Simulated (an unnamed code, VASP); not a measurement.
# Ga3AsN2 in VASP and in the unnamed code

Contents of INCAR:

```
ALGO = Normal ; EDIFF = 1E-7
EDIFFG = -0.01 ; ENCUT = 600
GGA = PE ; IBRION = 2
ISIF = 3 ; ISMEAR = 0
LASPH = T ; LCHARG = F
LREAL = F ; LWAVE = F
NELM = 100 ; NSW = 100
PREC = Accurate ; SIGMA = 0.1
```

KPOINTS

```
k-points
0
Gamma
  12 12 4
```

Contents of POSCAR:

```
Ga3AsN2
1.0
    3.4614926513      0.0000000000      0.0000000000
   -1.7307463257      2.9977405711      0.0000000000
    0.0000000000      0.0000000000      8.8457604300
Ga As N
3 1 2
Direct
    0.0000000000      0.0000000000      0.9971260234
    0.6666666667      0.3333333333      0.7093994884
    0.3333333333      0.6666666667      0.2838078962
    0.6666666667      0.3333333333      0.4245735880
    0.0000000000      0.0000000000      0.7723662093
    0.3333333333      0.6666666667      0.0627267948
```

Input for the unnamed code:

```yaml
crystal:
  lattice:
    - [3.4614926513, 0.0, 0.0]
    - [-1.7307463257, 2.9977405711, 0.0]
    - [0.0, 0.0, 8.84576043]
  atoms:
    - { symbol: Ga, position: [0.0, 0.0, 0.9971260234] }
    - { symbol: Ga, position: [0.6666666667, 0.3333333333, 0.7093994884] }
    - { symbol: Ga, position: [0.3333333333, 0.6666666667, 0.2838078962] }
    - { symbol: As, position: [0.6666666667, 0.3333333333, 0.424573588] }
    - { symbol: "N", position: [0.0, 0.0, 0.7723662093] }
    - { symbol: "N", position: [0.3333333333, 0.6666666667, 0.0627267948] }
basis:
  ecutwfc: 420
kpoints:
  mp_grid: { grid: [12, 12, 4] }
hamiltonian:
  xc: pbe
scf:
  occupations: { method: gaussian, width: 0.1 }
output:
  forces: true
  stress: true
  eigenvalues: true
  write_density: true
  write_potential: true
  elf: true
  volumetric_format: npy
relax:
  adjacent_minimum: "off"
  f_tol: 0.01
  max_steps: 80
  cell: { stress_tol: 0.05 }
```

Alike in both runs: task relaxation of cell and atoms; functional PBE; k mesh 12 × 12 × 4; occupations gaussian, width 0.1 eV; no spin polarisation.

```csv
,VASP,unnamed code
version,VASP 6.6.1,unnamed code
potentials or method,"VASP PAW PBE potentials, release 64 (Ga_d, As, N)","scalar-relativistic, plane waves, PAW"
plane-wave cutoff (eV),600,420
valence electrons in the cell,54,64
```

VASP gave:

| Item | Value |
| --- | --- |
| gap on the k mesh at the Fermi level, each at its own relaxed structure (eV) | none |
| relaxed volume (Å³/atom) | 15.29 |
| relaxed length of the cell vector where the two differ most in proportion (Å) | 8.801 |

Task: What did the unnamed code give for the same quantities?

Result: gap on the k mesh at the Fermi level, each at its own relaxed structure (eV): none; relaxed volume (Å³/atom): 15.27; relaxed length of the cell vector where the two differ most in proportion (Å): 8.795.

A gap of «none» marks a metal or a gap that the smearing closes. VASP's potentials hold 54 valence electrons a cell and the unnamed code's 64, so a difference there can come from the potentials and not from the codes.

Run times:

|  | VASP | unnamed code |
| --- | --- | --- |
| wall time | not given | 235 s |
| run on | 1 core | 1 thread |
| processor | Intel Xeon 8259CL | Intel Xeon at 2.5 GHz (Skylake/Cascade Lake) |
| launch command | `mpirun -np 1 vasp_std > vasp.out` | `dft run input.yaml --threads 1 --pin off --max-ram 2560MiB --backend cpu --events-out ev --progress --plain --runs-dir out` |

Each time is that of a single run on a shared host, so it is rough. The unnamed code's time covers its whole relaxation, of 5 steps. The unnamed code was a development build.
